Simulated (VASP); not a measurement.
# Bi4Te5 in VASP: a series of runs

The runs below take Bi4Te5 through single point, with PBEsol.

Program: VASP 6.6.1. These are calculated values, not measurements. Logs are shortened: lines on timing, memory, paths and dates and some standing lists are left out, and cuts for length are marked.

## (1) The cell of the first run

The cell holds a slab with vacuum, 9 atoms: a = 4.381 Å, b = 4.381 Å, c = 31.183 Å, α = 90.00°, β = 90.00°, γ = 120.00°.

## (2) Single point, PBEsol

INCAR

```
ALGO     = Normal         # electronic algorithm
DIPOL    = 0.5 0.5 0.500
EDIFF    = 1E-6           # SCF threshold, eV
ENCUT    = 520            # plane-wave cutoff, eV
GGA      = PS             # functional
IDIPOL   = 3            
ISIF     = 2              # what is computed and relaxed
ISMEAR   = 0              # smearing method
LASPH    = True           # aspherical terms in the spheres
LCHARG   = False          # write CHGCAR
LDIPOL   = True         
LREAL    = False          # projectors in reciprocal space
LWAVE    = False          # write WAVECAR
NBANDS   = 55             # bands
NELM     = 80             # most SCF steps
PREC     = Accurate       # precision mode
SIGMA    = 0.05           # smearing width, eV
```

KPOINTS

```
k-points
0
Gamma
  9 9 1
```

POSCAR

```
Bi4Te5
1.0
    4.3808388107      0.0000000000      0.0000000000
   -2.1904194054      3.7939177000      0.0000000000
    0.0000000000      0.0000000000     31.1830352056
Bi Te
4 5
Direct
    0.3333333333      0.6666666667      0.2405153940
    0.3333333333      0.6666666667      0.4353415079
    0.0000000000      0.0000000000      0.5646584921
    0.0000000000      0.0000000000      0.7594846060
    0.6666666667      0.3333333333      0.2957836717
    0.0000000000      0.0000000000      0.3800732302
    0.6666666667      0.3333333333      0.5000000000
    0.3333333333      0.6666666667      0.6199267698
    0.6666666667      0.3333333333      0.7042163283
```

Potentials or basis: VASP PAW PBE potentials, release 64 (Bi_d, Te).

The run is started by

```console
> cat potpaw_PBE.64/Bi_d/POTCAR potpaw_PBE.64/Te/POTCAR > POTCAR
> mpirun -np 1 vasp_std > vasp.out
```

OUTCAR:

```text
EDIFF = 1E-6
   ENCUT = 520
   GGA = PS
   ISIF = 2
   ISMEAR = 0
   LASPH = True
   LREAL = False
   NELM = 80
   PREC = Accurate

 ion  position               nearest neighbor table
   1  0.333  0.667  0.241-   5 3.06   5 3.06   5 3.06
   2  0.333  0.667  0.435-   6 3.06   6 3.06   6 3.06   7 3.23   7 3.23   7 3.23
   3  0.000  0.000  0.565-   8 3.06   8 3.06   8 3.06   7 3.23   7 3.23   7 3.23
   4  0.000  0.000  0.759-   9 3.06   9 3.06   9 3.06
   5  0.667  0.333  0.296-   1 3.06   1 3.06   1 3.06   6 3.65   6 3.65   6 3.65
   6  0.000  0.000  0.380-   2 3.06   2 3.06   2 3.06   5 3.65   5 3.65   5 3.65
   7  0.667  0.333  0.500-   2 3.23   3 3.23   2 3.23   3 3.23   3 3.23   2 3.23
   8  0.333  0.667  0.620-   3 3.06   3 3.06   3 3.06   9 3.65   9 3.65   9 3.65
   9  0.667  0.333  0.704-   4 3.06   4 3.06   4 3.06   8 3.65   8 3.65   8 3.65

  LATTYP: Found a hexagonal cell.
 ALAT       =     4.3808388107
 C/A-ratio  =     7.1180512575

  Lattice vectors:

 A1 = (   4.3808388107,   0.0000000000,   0.0000000000)
 A2 = (  -2.1904194054,   3.7939177000,   0.0000000000)
 A3 = (   0.0000000000,   0.0000000000,  31.1830352056)

Analysis of symmetry for initial positions (statically):
=====================================================================
 Subroutine PRICEL returns:
 Original cell was already a primitive cell.

 Routine SETGRP: Setting up the symmetry group for a
 hexagonal supercell.

 Subroutine GETGRP returns: Found 12 space group operations
 (whereof  6 operations were pure point group operations)
 out of a pool of 24 trial point group operations.

The static configuration has the point symmetry C_3v.
 The point group associated with its full space group is D_3d.

Analysis of symmetry for dynamics (positions and initial velocities):
=====================================================================
 Subroutine PRICEL returns:
 Original cell was already a primitive cell.

 Routine SETGRP: Setting up the symmetry group for a
 hexagonal supercell.

 Subroutine GETGRP returns: Found 12 space group operations
 (whereof  6 operations were pure point group operations)
 out of a pool of 24 trial point group operations.

The dynamic configuration has the point symmetry C_3v.
 The point group associated with its full space group is D_3d.

 Subroutine INISYM returns: Found 12 space group operations
 (whereof  6 operations are pure point group operations),
 and found     1 'primitive' translations

----------------------------------------------------------------------------------------

                                     Primitive cell

  volume of cell :     518.2789

  direct lattice vectors                    reciprocal lattice vectors
     4.380838811  0.000000000  0.000000000     0.228266787  0.131789891  0.000000000
    -2.190419405  3.793917700  0.000000000     0.000000000  0.263579782  0.000000000
     0.000000000  0.000000000 31.183035206     0.000000000  0.000000000  0.032068719

  length of vectors
     4.380838811  4.380838811 31.183035206     0.263579782  0.263579782  0.032068719

  position of ions in fractional coordinates (direct lattice)
     0.333333333  0.666666667  0.240515394
     0.333333333  0.666666667  0.435341508
     0.000000000  0.000000000  0.564658492
     0.000000000  0.000000000  0.759484606
     0.666666667  0.333333333  0.295783672
     0.000000000  0.000000000  0.380073230
     0.666666667  0.333333333  0.500000000
     0.333333333  0.666666667  0.619926770
     0.666666667  0.333333333  0.704216328

  ion indices of the primitive-cell ions
   primitive index   ion index
                 1           1
                 2           2
                 3           3
                 4           4
                 5           5
                 6           6
                 7           7
                 8           8
                 9           9

----------------------------------------------------------------------------------------

 KPOINTS: k-points

Automatic generation of k-mesh.
 Grid dimensions read from file:
 generate k-points for:    9    9    1

 Generating k-lattice:

  Cartesian coordinates                     Fractional coordinates (reciprocal lattice)
     0.025362976  0.014643321  0.000000000     0.111111111  0.000000000  0.000000000
     0.000000000  0.029286642  0.000000000     0.000000000  0.111111111  0.000000000
     0.000000000  0.000000000  0.032068719     0.000000000  0.000000000  1.000000000

  Length of vectors
     0.029286642  0.029286642  0.032068719

  Shift w.r.t. Gamma in fractional coordinates (k-lattice)
     0.000000000  0.000000000  0.000000000

 Subroutine IBZKPT returns following result:
 ===========================================

 Found     12 irreducible k-points:

 Following reciprocal coordinates:
            Coordinates               Weight
  0.000000  0.000000  0.000000      1.000000
  0.111111  0.000000  0.000000      6.000000
  0.222222  0.000000  0.000000      6.000000
  0.333333  0.000000  0.000000      6.000000
  0.444444  0.000000  0.000000      6.000000
  0.111111  0.111111  0.000000      6.000000
  0.222222  0.111111  0.000000     12.000000
  0.333333  0.111111  0.000000     12.000000
  0.444444  0.111111  0.000000      6.000000
  0.222222  0.222222  0.000000      6.000000
  0.333333  0.222222  0.000000     12.000000
  0.333333  0.333333  0.000000      2.000000
   k-points           NKPTS =     12   k-points in BZ     NKDIM =     12   number of bands    NBANDS=     55
   number of dos      NEDOS =    301   number of ions     NIONS =      9
   total plane-waves  NPLWV = 311040
   dimension x,y,z NGX =    36 NGY =   36 NGZ =  240
   dimension x,y,z NGXF=    72 NGYF=   72 NGZF=  480
   ions per type =               4   5
   NGX,Y,Z   is equivalent  to a cutoff of  13.66, 13.66, 12.80 a.u.
   NGXF,Y,Z  is equivalent  to a cutoff of  27.32, 27.32, 25.59 a.u.
 SYSTEM =  unknown system
   PREC   = accura    normal or accurate (medium, high low for compatibility)
   ISTART =      0    job   : 0-new  1-cont  2-samecut
   ICHARG =      2    charge: 1-file 2-atom 10-const
   ISPIN  =      1    spin polarized calculation?
   LNONCOLLINEAR =      F non collinear calculations
   LSORBIT =      F    spin-orbit coupling
   LASPH  =      T    aspherical Exc in radial PAW
   ENCUT  =  520.0 eV  38.22 Ry    6.18 a.u.   8.15  8.15 57.98*2*pi/ulx,y,z
   NELM   =     80;   NELMIN=  2; NELMDL= -5     # of ELM steps
   EDIFF  = 0.1E-05   stopping-criterion for ELM
   LREAL  =      F    real-space projection
   EDIFFG = 0.1E-04   stopping-criterion for IOM
   NSW    =      0    number of steps for IOM
   IBRION =     -1    ionic relax: 0-MD 1-quasi-New 2-CG
   NFREE  =      0    steps in history (QN), initial steepest desc. (CG)
   ISIF   =      2    stress and relaxation
   ISYM   =      2    0-nonsym 1-usesym 2-fastsym
   POTIM  = 0.5000    time-step for ionic-motion
   TEBEG  =    0.0;   TEEND  =   0.0 temperature during run
   PSTRESS=    0.0 pullay stress
   NELECT =      90.0000    total number of electrons
   NUPDOWN=      -1.0000    fix difference up-down
   EMIN   =  10.00;   EMAX   =-10.00  energy-range for DOS
   EFERMI =   0.00;   METHOD = LEGACY
   ISMEAR =     0;   SIGMA  =   0.05  broadening in eV -4-tet -1-fermi 0-gaus
   EFERMI_NEDOS =   21; number of points for ismear=-14 and -15
   IALGO  =     38    algorithm
   IMIX   =      4    mixing-type and parameters
     AMIX     =   0.40;   BMIX     =  1.00
     AMIX_MAG =   1.60;   BMIX_MAG =  1.00
  volume/ion in A,a.u.               =      57.59       388.61
  Fermi-wavevector in a.u.,A,eV,Ry     =   0.913344  1.725970 11.349948  0.834198
  Thomas-Fermi vector in A             =   2.037845
   LORBIT       =      0    0 simple, 1 ext, 2 COOP (PROOUT), +10 PAW based schemes
   GGA     = PS    functional components
   LHFCALC =     F    Hartree Fock is set to
   AEXX    =    0.0000 exact exchange contribution
   IVDW    =     0    specifies the selected vdW correction
   LEPSILON=     F    determine dielectric tensor
   LRPA    =     F    only Hartree local field effects (RPA)
 non-spin polarized calculation
 Gauss-broadening in eV      SIGMA  =   0.05
  energy-cutoff  :      520.00
  volume of cell :      518.28
 maximum number of plane-waves:     13990
 NGX is ok and might be reduce to    36

 dipolmoment           0.000000      0.000000     -0.000000 electrons x Angstroem

 number of electron      89.9999992 magnetization

 dipolmoment           0.000000      0.000000      0.000000 electrons x Angstroem

 Free energy of the ion-electron system (eV)
  ---------------------------------------------------
  ext. energy  EPLUGINS =         0.00000000
  ---------------------------------------------------
  free energy    TOTEN  =       -34.63126768 eV

  energy without entropy =      -34.62119189  energy(sigma->0) =      -34.62622979

 E-fermi :   2.3862     XC(G=0):  -6.1441

 val. band max:        2.3837100749   @ k =   0.4444   0.0000   0.0000
 cond. band min:       2.4046863989   @ k =   0.4444   0.1111   0.0000
 fundamental gap:      0.0209763239
 Fermi energy:         2.3861594060

 k-point     1 :       0.0000    0.0000    0.0000
  band No.  band energies     occupation
      1     -21.1528      2.00000
      2     -21.1528      2.00000
      3     -21.1511      2.00000
      4     -21.1511      2.00000
      5     -21.1414      2.00000
      6     -21.1400      2.00000
[... 47 lines left out ...]
     54       3.7089      0.00000
     55       3.8799      0.00000

 k-point     2 :       0.1111    0.0000    0.0000
  band No.  band energies     occupation
      1     -21.1539      2.00000
      2     -21.1521      2.00000
      3     -21.1516      2.00000
      4     -21.1499      2.00000
      5     -21.1405      2.00000
      6     -21.1393      2.00000
[... 572 lines left out ...]
 k-point    12 :       0.3333    0.3333    0.0000
  band No.  band energies     occupation
      1     -21.1563      2.00000
      2     -21.1563      2.00000
      3     -21.1549      2.00000
      4     -21.1495      2.00000
      5     -21.1357      2.00000
      6     -21.1357      2.00000
[... 47 lines left out ...]
     54       5.7551      0.00000
     55       5.8677      0.00000

------------------------ aborting loop because EDIFF is reached ----------------------------------------

 vacuum level on the upper side and lower side of the slab       (xc-potential included)        -0.000        -0.000

  FORCE on cell =-STRESS in cart. coord.  units (eV):
  Direction    XX          YY          ZZ          XY          YZ          ZX
  --------------------------------------------------------------------------------------
  -------------------------------------------------------------------------------------
  Total       -1.9385528     -1.9385528     -3.1230344      0.0000000      0.0000000      0.0000000
  in kB       -5.9927292     -5.9927292     -9.6543665      0.0000000      0.0000000      0.0000000
  external PRESSURE =      -7.2132749 kB  Pullay stress =       0.0000000 kB

 VOLUME and BASIS-vectors are now :
 -----------------------------------------------------------------------------
  energy-cutoff  :      520.00
  volume of cell :      518.28
      direct lattice vectors                 reciprocal lattice vectors
     4.380838811  0.000000000  0.000000000     0.228266787  0.131789891  0.000000000
    -2.190419405  3.793917700  0.000000000     0.000000000  0.263579782  0.000000000
     0.000000000  0.000000000 31.183035206     0.000000000  0.000000000  0.032068719

 POSITION                                       TOTAL-FORCE (eV/Angst)
 -----------------------------------------------------------------------------------
     -0.00000      2.52928      7.50000         0.000000      0.000000      0.608123
     -0.00000      2.52928     13.57527        -0.000000      0.000000      0.129491
      0.00000      0.00000     17.60777         0.000000     -0.000000     -0.129491
      0.00000      0.00000     23.68304        -0.000000     -0.000000     -0.608123
      2.19042      1.26464      9.22343         0.000000     -0.000000     -0.413489
      0.00000      0.00000     11.85184        -0.000000     -0.000000     -0.273859
      2.19042      1.26464     15.59152         0.000000     -0.000000      0.000000
     -0.00000      2.52928     19.33120         0.000000      0.000000      0.273859
      2.19042      1.26464     21.95960        -0.000000     -0.000000      0.413489
 -----------------------------------------------------------------------------------
    total drift:                                0.000000     -0.000000      0.000000

  FREE ENERGIE OF THE ION-ELECTRON SYSTEM (eV)
  ---------------------------------------------------
  free  energy   TOTEN  =       -34.6312676842 eV

  energy  without entropy=      -34.6211918926  energy(sigma->0) =      -34.62622979

 vacuum level on the upper side and lower side of the slab         6.162         6.162
```

Run time: 16 min. Hardware: 1 thread of Intel Xeon 6975P-C, shared host; peak memory 0.78 GiB.

Results:

```
Free energy            : -34.6313 eV
Largest force          : 0.608 eV/Å
Band gap on the k mesh : zero (bands 45 and 46 overlap by 0.40 eV)
```

Forces on the atoms (eV/Å):
```
Bi   0.000  0.000  0.608
Bi   0.000  0.000  0.129
Bi   0.000  0.000 -0.129
Bi   0.000  0.000 -0.608
Te   0.000  0.000 -0.413
Te   0.000  0.000 -0.274
Te   0.000  0.000  0.000
Te   0.000  0.000  0.274
Te   0.000  0.000  0.413
```

Levels at points of the mesh, in eV from the Fermi level:
```csv
k point,band 42,band 43,band 44,band 45,band 46,band 47,band 48,band 49
"(0.00, 0.00, 0.00)",-1.49,-1.23,-1.15,-0.54,-0.25,0.15,0.30,0.30
```

Caveat: the PAW data sets were made with another functional, which shifts forces and pressure a little; spin-orbit coupling is left out, which moves the levels of the heavy elements.

## (3) Single point, PBEsol

INCAR

```
ALGO = Normal ; DIPOL = 0.5 0.5 0.500
EDIFF = 1E-6 ; ENCUT = 520
GGA = PS ; IDIPOL = 3
ISIF = 2 ; ISMEAR = 0
LASPH = T ; LCHARG = F
LDIPOL = T ; LREAL = F
LWAVE = F ; NBANDS = 55
NELM = 100 ; PREC = Accurate
SIGMA = 0.05
```

KPOINTS is that of step 2.

POSCAR

```
Bi4Te5
1.0
    4.3808388107      0.0000000000      0.0000000000
   -2.1904194054      3.7939177000      0.0000000000
    0.0000000000      0.0000000000     31.1830352056
Bi Te
4 5
Direct
    0.3333333333      0.6666666667      0.2533451370
    0.3333333333      0.6666666667      0.4360371699
    0.0000000000      0.0000000000      0.5639628298
    0.0000000000      0.0000000000      0.7466548638
    0.6666666667      0.3333333333      0.3047304871
    0.0000000000      0.0000000000      0.3798527189
    0.6666666667      0.3333333333      0.4999999990
    0.3333333333      0.6666666667      0.6201472808
    0.6666666667      0.3333333333      0.6952695138
```

Potentials or basis: VASP PAW PBE potentials, release 64 (Bi_d, Te).

The run is started by

```console
> cat potpaw_PBE.64/Bi_d/POTCAR potpaw_PBE.64/Te/POTCAR > POTCAR
> mpirun -np 1 vasp_std > vasp.out
```

Run time: 11 min. Hardware: 1 thread of Intel Xeon 6975P-C, shared host; peak memory 0.8 GiB.

It converged, with:

```yaml
Free_energy: -34.7771 eV
Largest_force: 0.016 eV/Å
Band_gap_on_the_k_mesh: zero (bands 45 and 46 overlap by 0.67 eV)
```

Forces on the atoms (eV/Å):
```
Bi   0.000  0.000 -0.011
Bi   0.000  0.000  0.011
Bi   0.000  0.000 -0.011
Bi   0.000  0.000  0.011
Te   0.000  0.000  0.013
Te   0.000  0.000 -0.016
Te   0.000  0.000  0.000
Te   0.000  0.000  0.016
Te   0.000  0.000 -0.013
```

Levels at points of the mesh, in eV from the Fermi level:
```
           k point  band 43  band 44  band 45  band 46  band 47  band 48
(0.00, 0.00, 0.00)    -1.29    -1.22    -0.74    -0.37     0.06     0.06
```

Caveat: the PAW data sets were made with another functional, which shifts forces and pressure a little; spin-orbit coupling is left out, which moves the levels of the heavy elements.

The gap in the log of VASP goes by the Fermi energy; the results here count the filled bands.